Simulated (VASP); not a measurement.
A run of VASP 6.6.1 is set up as follows.

INCAR

```
SYSTEM = CuP
PREC = Accurate ; ENCUT = 520
EDIFF = 1E-6 ; ISMEAR = 0
SIGMA = 0.1 ; LREAL = .False.
LASPH = .True. ; NELM = 120
ALGO = Normal ; ISIF = 2
LWAVE = .False. ; LCHARG = .False.
LDIPOL = .True. ; IDIPOL = 3
DIPOL = 0.5 0.5 0.500 ; GGA = PE
NBANDS = 15 ; GGA_COMPAT = .False.
NELMDL = -8
```

Contents of KPOINTS:

```
regular mesh
0
Gamma
  6 6 1
  0 0 0
```

The input POSCAR:

```
CuP
1.0
    4.0481010000      0.0000000000      0.0000000000
   -2.0240500000      3.5057580000      0.0000000000
    0.0000000000      0.0000000000     14.0000000000
Cu P
1 1
Direct
    0.0000000000      0.0000000000      0.5000000000
    0.6666666700      0.3333333300      0.5000000000
```

Potentials or basis: VASP PAW PBE potentials, release 64 (Cu, P).

The run is started by

```console
$ cat potpaw_PBE.64/Cu/POTCAR potpaw_PBE.64/P/POTCAR > POTCAR
$ mpirun -np 1 vasp_std > vasp.out
```

Problem. Predict the band gap on the k mesh.

Solution. Zero (bands 8 and 9 overlap by 1.51 eV).

Timing: the PBE single point behind this (2 atoms in its input) took 90 s of wall time on one MPI rank of Intel Xeon 8481C. The host was shared with other jobs, which can slow a run.
